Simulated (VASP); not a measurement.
Wanted: the native input for a VASP 6.6.1 run.

- Task: single point
- Functional: PBEsol
- Potentials or basis: VASP PAW PBE potentials, release 64 (Cd, O)
- Cutoff: 600 eV
- k mesh: 9 × 9 × 5
- Occupations: fermi-dirac, width 0.05 eV
- Spin: no spin polarisation
- Dipole correction: no
- Further INCAR settings: ALGO = Normal; EDIFF = 1e-06; NBANDS = 26

The structure of CdO lies in POSCAR:

```
CdO
1.0
    0.0000183863     -2.3453162075     -2.3453540165
   -2.3453411917     -0.0000503609     -2.3452852692
    2.3454689379      2.3452377118     -4.6906479236
Cd O
2 2
Direct
    0.5000096665      0.4999807942      0.4999995268
   -0.0000032933      0.9999992279      1.0000068444
    0.7499476648      0.7500270803      0.7499973834
    0.2500459620      0.2499928877      0.2499962454
```

These files were run (other wordings do the same):

INCAR

```
SYSTEM = CdO
PREC     = Accurate       ! precision mode
ENCUT    = 600            ! plane-wave cutoff, eV
EDIFF    = 1E-6           ! SCF threshold, eV
ISMEAR   = -1             ! smearing method
SIGMA    = 0.05           ! smearing width, eV
LREAL    = .False.        ! projectors in reciprocal space
LASPH    = .True.         ! aspherical terms in the spheres
NELM     = 120            ! most SCF steps
ALGO     = Normal         ! electronic algorithm
ISIF     = 2              ! what is computed and relaxed
LWAVE    = .False.        ! write WAVECAR
LCHARG   = .True.         ! write CHGCAR
GGA      = PS             ! functional
LELF     = .True.         ! ELF
LVHAR    = .True.       
NBANDS   = 26             ! bands
GGA_COMPAT= .False.
```

KPOINTS

```
regular mesh
0
Gamma
  9 9 5
  0 0 0
```

Potentials or basis: VASP PAW PBE potentials, release 64 (Cd, O).

Run with:

```bash
$ cat potpaw_PBE.64/Cd/POTCAR potpaw_PBE.64/O/POTCAR > POTCAR
$ mpirun -np 1 vasp_std > vasp.out
```

It gave:

* Pressure: 1.3 GPa
* Band gap on the k mesh: zero (filled and empty bands touch)

Caveat: semilocal functionals underestimate gaps, so a narrow gap can read as zero; the PAW data sets were made with another functional, which shifts forces and pressure a little.

It took 4.1 min on 1 thread of Intel(R) Xeon(R) Platinum 8375C CPU @ 2.90GHz (Ice Lake), on a shared host, peak memory 0.4 GiB.
